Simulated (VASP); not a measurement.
# Cd32O31F (a cell with a defect) in VASP: single point with PBEsol

Aim: the single point of Cd32O31F (a cell with a defect) with PBEsol.

All numbers are computed with VASP 6.6.1; they aren't measurements. Logs are shortened: lines on timing, memory, paths and dates and some standing lists are left out, and cuts for length are marked.

## (1) The cell of the first run

The cell holds a defect, 64 atoms: a = 9.381 Å, b = 9.381 Å, c = 9.381 Å, α = 90.00°, β = 90.00°, γ = 90.00°.

## (2) Single point, PBEsol

File INCAR:

```
SYSTEM = Cd32O31F
PREC = Accurate ; ENCUT = 520
EDIFF = 1E-6 ; ISMEAR = -1
SIGMA = 0.05 ; LREAL = Auto
LASPH = .True. ; NELM = 120
ALGO = Normal ; ISIF = 2
LWAVE = .False. ; LCHARG = .True.
GGA = PS ; LELF = .True.
LVHAR = .True. ; NBANDS = 326
NELECT = 578.0 ; ISYM = 0
GGA_COMPAT = .False.
```

File KPOINTS:

```
Automatic mesh
0
Gamma
  1 1 1
  0.25 0.25 0.25
```

File POSCAR:

```
Cd32O31F
1.0
    9.3811470000      0.0000000000      0.0000000000
    0.0000000000      9.3811470000      0.0000000000
    0.0000000000      0.0000000000      9.3811470000
O F Cd
31 1 32
Direct
    0.2499610000      0.9997480000      0.9999900000
    0.2500070000      0.9998350000      0.4996950000
    0.2499250000      0.4998070000      0.9998350000
    0.7499170000      0.9999680000      0.9997900000
    0.7500290000      0.9997620000      0.4998390000
    0.7499330000      0.4997370000      0.9998360000
    0.7499750000      0.4999350000      0.4999720000
    0.0009150000      0.2506570000      0.9999820000
    0.0031950000      0.2530140000      0.5000130000
    0.0006290000      0.7490730000      0.9998830000
    0.0031810000      0.7467060000      0.4998830000
    0.4991480000      0.2505540000      0.9998270000
    0.4967800000      0.2530080000      0.4998480000
    0.4992170000      0.7489400000      0.9998480000
    0.4966370000      0.7465770000      0.4997700000
    0.0007970000      0.9998900000      0.2507360000
    0.0008140000      0.9997960000      0.7490870000
    0.0031140000      0.4998790000      0.2531540000
    0.0030160000      0.4998580000      0.7467810000
    0.4993030000      0.9998400000      0.2506420000
    0.4989830000      0.9997390000      0.7489820000
    0.4969310000      0.4998000000      0.2529970000
    0.4967030000      0.4997580000      0.7466600000
    0.2500900000      0.2531370000      0.2530340000
    0.2499280000      0.2529200000      0.7467230000
    0.2499550000      0.7465460000      0.2529130000
    0.2498230000      0.7466060000      0.7467530000
    0.7500370000      0.2506570000      0.2507590000
    0.7499690000      0.2505020000      0.7490180000
    0.7499790000      0.7490060000      0.2506540000
    0.7498450000      0.7490370000      0.7490870000
    0.2499200000      0.4999020000      0.4999350000
    0.9994440000      0.9998810000      0.9999230000
    0.9987380000      0.9998720000      0.4999090000
    0.9986790000      0.4998530000      0.9999430000
    0.9912050000      0.4998870000      0.5000130000
    0.5005240000      0.9996930000      0.9998030000
    0.5012450000      0.9997580000      0.4998400000
    0.5011940000      0.4997690000      0.9998260000
    0.5087140000      0.4997490000      0.4997780000
    0.2500340000      0.2485240000      0.9999030000
    0.2500360000      0.2410830000      0.4998870000
    0.2499380000      0.7510320000      0.9997950000
    0.2498620000      0.7585540000      0.4998490000
    0.7500100000      0.2492880000      0.9999130000
    0.7500380000      0.2485540000      0.4998350000
    0.7499180000      0.7503690000      0.9998750000
    0.7499460000      0.7510990000      0.4998330000
    0.2500410000      0.9998350000      0.2485850000
    0.2498950000      0.9997690000      0.7511320000
    0.2500710000      0.4998310000      0.2411170000
    0.2498560000      0.4997340000      0.7585960000
    0.7500290000      0.9998330000      0.2492940000
    0.7498990000      0.9997930000      0.7504080000
    0.7500400000      0.4998420000      0.2486400000
    0.7498600000      0.4997410000      0.7511630000
    0.0000300000      0.2498750000      0.2499290000
    0.9998920000      0.2497740000      0.7500310000
    0.9999440000      0.7499090000      0.2498250000
    0.9998000000      0.7499070000      0.7499950000
    0.5000980000      0.2497230000      0.2497470000
    0.4999930000      0.2497020000      0.7498830000
    0.4999880000      0.7498790000      0.2497990000
    0.4999070000      0.7497800000      0.7498220000
```

Potentials or basis: VASP PAW PBE potentials, release 64 (O, F, Cd).

Launch:

```sh
$ cat potpaw_PBE.64/O/POTCAR potpaw_PBE.64/F/POTCAR potpaw_PBE.64/Cd/POTCAR > POTCAR
$ mpirun -np 1 vasp_std > vasp.out
```

OUTCAR:

```text
SYSTEM = Cd32O31F
   PREC = Accurate
   ENCUT = 520
   EDIFF = 1E-6
   ISMEAR = -1
   LREAL = Auto
   LASPH = .True.
   NELM = 120
   ISIF = 2
   GGA = PS
   NELECT = 578.0
   ISYM = 0

 ion  position               nearest neighbor table
   1  0.250  1.000  1.000-  49 2.33  43 2.33  41 2.33  50 2.33  33 2.35  37 2.35
   2  0.250  1.000  0.500-  42 2.26  44 2.26  49 2.36  38 2.36  34 2.36  50 2.36
   3  0.250  0.500  1.000-  52 2.26  51 2.26  43 2.36  35 2.36  39 2.36  41 2.36
   4  0.750  1.000  1.000-  45 2.34  54 2.34  37 2.34  53 2.34  33 2.34  47 2.34
   5  0.750  1.000  0.500-  48 2.33  34 2.33  38 2.33  46 2.33  53 2.35  54 2.35
   6  0.750  0.500  1.000-  56 2.33  39 2.33  35 2.33  55 2.33  45 2.35  47 2.35
[... 67 lines left out ...]
                            47 3.31  37 3.31  46 3.31  48 3.31  34 3.31  38 3.31  61 3.32  59 3.32
  54  0.750  1.000  0.750-   4 2.34   5 2.35  29 2.35  31 2.35  17 2.35  21 2.35  37 3.31  47 3.31
                            45 3.31  33 3.31  38 3.31  48 3.31  46 3.31  34 3.31  60 3.32  62 3.32
  55  0.750  0.500  0.249-   6 2.33  30 2.34  28 2.34   7 2.36  18 2.37  22 2.37  40 3.27  36 3.27
                            35 3.30  39 3.30  45 3.31  47 3.31  57 3.32  59 3.32  61 3.32  63 3.32
  56  0.750  0.500  0.751-   6 2.33  29 2.34  31 2.34   7 2.36  19 2.38  23 2.38  36 3.27  40 3.27
                            39 3.30  35 3.30  45 3.31  47 3.31  62 3.32  64 3.32  58 3.32  60 3.32
  57  0.000  0.250  0.250-   8 2.34  16 2.35  28 2.35  18 2.35  24 2.35   9 2.35  46 3.32  55 3.32
                            35 3.32  34 3.32  33 3.32  41 3.32  45 3.32  53 3.32  49 3.32  42 3.32
  58  1.000  0.250  0.750-  29 2.34   8 2.34  17 2.35   9 2.35  25 2.35  19 2.35  45 3.32  33 3.32
                            54 3.32  35 3.32  56 3.32  50 3.32  41 3.32  34 3.32  46 3.32  52 3.32
  59  1.000  0.750  0.250-  10 2.34  30 2.34  16 2.35  26 2.35  18 2.35  11 2.35  53 3.32  33 3.32
                            35 3.32  55 3.32  47 3.32  48 3.32  49 3.32  43 3.32  34 3.32  44 3.32
  60  1.000  0.750  0.750-  10 2.34  17 2.34  31 2.34  27 2.35  19 2.35  11 2.35  47 3.32  54 3.32
                            33 3.32  43 3.32  50 3.32  35 3.32  48 3.32  34 3.32  56 3.32  36 3.32
  61  0.500  0.250  0.250-  20 2.34  12 2.34  28 2.34  24 2.35  22 2.35  13 2.35  45 3.32  53 3.32
                            41 3.32  49 3.32  39 3.32  37 3.32  46 3.32  38 3.32  55 3.32  40 3.32
  62  0.500  0.250  0.750-  12 2.34  21 2.34  29 2.35  13 2.35  23 2.35  25 2.35  54 3.32  56 3.32
                            37 3.32  41 3.32  38 3.32  39 3.32  50 3.32  45 3.32  46 3.32  42 3.32
  63  0.500  0.750  0.250-  14 2.34  20 2.34  30 2.35  15 2.35  26 2.35  22 2.35  37 3.32  47 3.32
                            49 3.32  38 3.32  48 3.32  53 3.32  43 3.32  39 3.32  55 3.32  51 3.32
  64  0.500  0.750  0.750-  31 2.34  21 2.34  14 2.35  23 2.35  15 2.35  27 2.35  37 3.32  43 3.32
                            38 3.32  56 3.32  50 3.32  54 3.32  39 3.32  48 3.32  47 3.32  44 3.32

IMPORTANT INFORMATION: All symmetrisations will be switched off!
NOSYMM: (Re-)initialisation of all symmetry stuff for point group C_1.

----------------------------------------------------------------------------------------

                                     Primitive cell

  volume of cell :     825.5965

  direct lattice vectors                    reciprocal lattice vectors
     9.381147000  0.000000000  0.000000000     0.106596773  0.000000000  0.000000000
     0.000000000  9.381147000  0.000000000     0.000000000  0.106596773  0.000000000
     0.000000000  0.000000000  9.381147000     0.000000000  0.000000000  0.106596773

  length of vectors
     9.381147000  9.381147000  9.381147000     0.106596773  0.106596773  0.106596773

  position of ions in fractional coordinates (direct lattice)
     0.249961000  0.999748000  0.999990000
     0.250007000  0.999835000  0.499695000
     0.249925000  0.499807000  0.999835000
     0.749917000  0.999968000  0.999790000
     0.750029000  0.999762000  0.499839000
     0.749933000  0.499737000  0.999836000
[... 56 lines left out ...]
     0.499988000  0.749879000  0.249799000
     0.499907000  0.749780000  0.749822000

  ion indices of the primitive-cell ions
   primitive index   ion index
                 1           1
                 2           2
                 3           3
                 4           4
                 5           5
                 6           6
[... 56 lines left out ...]
                63          63
                64          64

----------------------------------------------------------------------------------------

 KPOINTS: Automatic mesh

Automatic generation of k-mesh.
 Grid dimensions read from file:
 generate k-points for:    1    1    1

 Generating k-lattice:

  Cartesian coordinates                     Fractional coordinates (reciprocal lattice)
     0.106596773  0.000000000  0.000000000     1.000000000  0.000000000  0.000000000
     0.000000000  0.106596773  0.000000000     0.000000000  1.000000000  0.000000000
     0.000000000  0.000000000  0.106596773     0.000000000  0.000000000  1.000000000

  Length of vectors
     0.106596773  0.106596773  0.106596773

  Shift w.r.t. Gamma in fractional coordinates (k-lattice)
     0.250000000  0.250000000  0.250000000

 Subroutine IBZKPT returns following result:
 ===========================================

 Found      4 irreducible k-points:

 Following reciprocal coordinates:
            Coordinates               Weight
  0.250000  0.250000  0.250000      2.000000
 -0.250000  0.250000  0.250000      2.000000
 -0.250000 -0.250000  0.250000      2.000000
  0.250000 -0.250000  0.250000      2.000000
   k-points           NKPTS =      4   k-points in BZ     NKDIM =      4   number of bands    NBANDS=    326
   number of dos      NEDOS =    301   number of ions     NIONS =     64
   total plane-waves  NPLWV = 343000
   dimension x,y,z NGX =    70 NGY =   70 NGZ =   70
   dimension x,y,z NGXF=   140 NGYF=  140 NGZF=  140
   ions per type =              31   1  32
   NGX,Y,Z   is equivalent  to a cutoff of  12.40, 12.40, 12.40 a.u.
   NGXF,Y,Z  is equivalent  to a cutoff of  24.81, 24.81, 24.81 a.u.
 SYSTEM =  Cd32O31F
   PREC   = accura    normal or accurate (medium, high low for compatibility)
   ISTART =      0    job   : 0-new  1-cont  2-samecut
   ICHARG =      2    charge: 1-file 2-atom 10-const
   ISPIN  =      1    spin polarized calculation?
   LNONCOLLINEAR =      F non collinear calculations
   LSORBIT =      F    spin-orbit coupling
   LASPH  =      T    aspherical Exc in radial PAW
   ENCUT  =  520.0 eV  38.22 Ry    6.18 a.u.  17.44 17.44 17.44*2*pi/ulx,y,z
   NELM   =    120;   NELMIN=  2; NELMDL= -5     # of ELM steps
   EDIFF  = 0.1E-05   stopping-criterion for ELM
   LREAL  =      T    real-space projection
   EDIFFG = 0.1E-04   stopping-criterion for IOM
   NSW    =      0    number of steps for IOM
   IBRION =     -1    ionic relax: 0-MD 1-quasi-New 2-CG
   NFREE  =      0    steps in history (QN), initial steepest desc. (CG)
   ISIF   =      2    stress and relaxation
   ISYM   =      0    0-nonsym 1-usesym 2-fastsym
   POTIM  = 0.5000    time-step for ionic-motion
   TEBEG  =    0.0;   TEEND  =   0.0 temperature during run
   PSTRESS=    0.0 pullay stress
   NELECT =     578.0000    total number of electrons
   NUPDOWN=      -1.0000    fix difference up-down
   EMIN   =  10.00;   EMAX   =-10.00  energy-range for DOS
   EFERMI =   0.00;   METHOD = LEGACY
   ISMEAR =    -1;   SIGMA  =   0.05  broadening in eV -4-tet -1-fermi 0-gaus
   EFERMI_NEDOS =   21; number of points for ismear=-14 and -15
   IALGO  =     38    algorithm
   IMIX   =      4    mixing-type and parameters
     AMIX     =   0.40;   BMIX     =  1.00
     AMIX_MAG =   1.60;   BMIX_MAG =  1.00
  volume/ion in A,a.u.               =      12.90        87.05
  Fermi-wavevector in a.u.,A,eV,Ry     =   1.453656  2.747011 28.750667  2.113114
  Thomas-Fermi vector in A             =   2.570897
   LORBIT       =      0    0 simple, 1 ext, 2 COOP (PROOUT), +10 PAW based schemes
   GGA     = PS    functional components
   LHFCALC =     F    Hartree Fock is set to
   AEXX    =    0.0000 exact exchange contribution
   IVDW    =     0    specifies the selected vdW correction
   LEPSILON=     F    determine dielectric tensor
   LRPA    =     F    only Hartree local field effects (RPA)
 non-spin polarized calculation
  energy-cutoff  :      520.00
  volume of cell :      825.60
 maximum number of plane-waves:     22259
 NGX is ok and might be reduce to    70

 number of electron     577.9999722 magnetization

 Free energy of the ion-electron system (eV)
  ---------------------------------------------------
  ext. energy  EPLUGINS =         0.00000000
  ---------------------------------------------------
  free energy    TOTEN  =      -267.40144279 eV

  energy without entropy =     -267.40144272  energy(sigma->0) =     -267.40144275

 E-fermi :   3.6444     XC(G=0): -12.0113

 val. band max:        2.7522728002   @ k =  -0.2500   0.2500   0.2500
 cond. band min:       4.5821608400   @ k =   0.2500   0.2500   0.2500
 fundamental gap:      1.8298880398
 Fermi energy:         3.6443502412

 k-point     1 :       0.2500    0.2500    0.2500
  band No.  band energies     occupation
      1     -21.2780      2.00000
      2     -15.2890      2.00000
      3     -15.0826      2.00000
      4     -15.0824      2.00000
      5     -15.0274      2.00000
      6     -14.8903      2.00000
[... 1205 lines left out ...]
    300       6.2748      0.00000
    301       6.2867      0.00000
 [bands above 301 left out]

------------------------ aborting loop because EDIFF is reached ----------------------------------------

  FORCE on cell =-STRESS in cart. coord.  units (eV):
  Direction    XX          YY          ZZ          XY          YZ          ZX
  --------------------------------------------------------------------------------------
  -------------------------------------------------------------------------------------
  Total       23.8495715     23.8156642     23.8186079     -0.0035514     -0.0100086     -0.0027665
  in kB       46.2831959     46.2173943     46.2231069     -0.0068920     -0.0194231     -0.0053688
  external PRESSURE =      46.2412324 kB  Pullay stress =       0.0000000 kB

 VOLUME and BASIS-vectors are now :
 -----------------------------------------------------------------------------
  energy-cutoff  :      520.00
  volume of cell :      825.60
      direct lattice vectors                 reciprocal lattice vectors
     9.381147000  0.000000000  0.000000000     0.106596773  0.000000000  0.000000000
     0.000000000  9.381147000  0.000000000     0.000000000  0.106596773  0.000000000
     0.000000000  0.000000000  9.381147000     0.000000000  0.000000000  0.106596773

 POSITION                                       TOTAL-FORCE (eV/Angst)
 -----------------------------------------------------------------------------------
      2.34492      9.37878      9.38105         0.000574     -0.000847     -0.003809
      2.34535      9.37960      4.68771        -0.000042     -0.002812      0.001533
      2.34458      4.68876      9.37960         0.000151     -0.000778     -0.000207
      7.03508      9.38085      9.37918         0.002586     -0.005079      0.000849
      7.03613      9.37891      4.68906        -0.003638     -0.000185      0.000552
      7.03523      4.68811      9.37961         0.000770     -0.001322     -0.000120
[... 56 lines left out ...]
      4.69046      7.03473      2.34340         0.001851     -0.000874     -0.000258
      4.68970      7.03380      7.03419         0.001194      0.001078      0.002521
 -----------------------------------------------------------------------------------
    total drift:                               -0.002751     -0.007230     -0.006992

  FREE ENERGIE OF THE ION-ELECTRON SYSTEM (eV)
  ---------------------------------------------------
  free  energy   TOTEN  =      -267.4014427879 eV

  energy  without entropy=     -267.4014427187  energy(sigma->0) =     -267.40144275
```

Run time: 65 min. Hardware: 1 thread of Intel Xeon 8259CL, shared host; peak memory 1.1 GiB.

What came out:

```
Free energy   : -267.4014 eV
Largest force : 0.033 eV/Å
```

Forces on the atoms (eV/Å):
```
O    0.001 -0.001 -0.004
O    0.000 -0.003  0.002
O    0.000 -0.001  0.000
O    0.003 -0.005  0.001
O   -0.004  0.000  0.001
O    0.001 -0.001  0.000
O   -0.001 -0.003 -0.001
O   -0.004 -0.002 -0.001
O   -0.011 -0.007 -0.003
O    0.004  0.001  0.001
O   -0.014  0.008  0.001
O    0.002 -0.002 -0.001
O    0.017 -0.012  0.000
O   -0.003  0.002 -0.002
O    0.014  0.009  0.004
O    0.001  0.000 -0.004
O   -0.002  0.001  0.003
O   -0.009 -0.001 -0.010
O   -0.011 -0.001  0.011
O   -0.004 -0.002 -0.002
O    0.004  0.000  0.003
O    0.010  0.000 -0.010
O    0.011  0.002  0.008
O   -0.003 -0.016 -0.008
O    0.000 -0.012  0.011
O    0.000  0.016 -0.009
O    0.003  0.012  0.010
O    0.001 -0.004 -0.005
O   -0.001 -0.001  0.005
O    0.000  0.006 -0.004
O    0.001  0.005  0.003
F    0.000 -0.003 -0.002
Cd  -0.001 -0.002  0.000
Cd   0.002 -0.001  0.000
Cd   0.002  0.000  0.000
Cd   0.031 -0.001 -0.004
Cd  -0.003  0.004  0.001
Cd  -0.001  0.002 -0.001
Cd   0.000  0.000  0.001
Cd  -0.031  0.003  0.004
Cd  -0.001  0.001 -0.001
Cd  -0.003  0.033 -0.001
Cd  -0.001  0.000  0.003
Cd   0.003 -0.031  0.000
Cd   0.000  0.001 -0.001
Cd  -0.002  0.002  0.004
Cd   0.000 -0.002 -0.001
Cd  -0.001 -0.001  0.003
Cd  -0.001  0.000  0.002
Cd   0.001  0.001 -0.001
Cd  -0.004  0.000  0.033
Cd   0.002  0.001 -0.032
Cd   0.001  0.000  0.001
Cd   0.001 -0.001 -0.003
Cd  -0.002  0.000  0.000
Cd   0.000  0.003 -0.001
Cd  -0.001 -0.002  0.000
Cd   0.001  0.001 -0.001
Cd  -0.001  0.001  0.001
Cd   0.001 -0.001 -0.003
Cd   0.000  0.002  0.003
Cd   0.001  0.002  0.001
Cd   0.002 -0.001  0.000
Cd   0.001  0.001  0.003
```

Caveat: the cell carries a net charge on a neutralising background, which shifts energy and pressure; the cell is charged against a uniform background, so pressure and absolute levels hang on convention; the PAW data sets were made with another functional, which shifts forces and pressure a little.
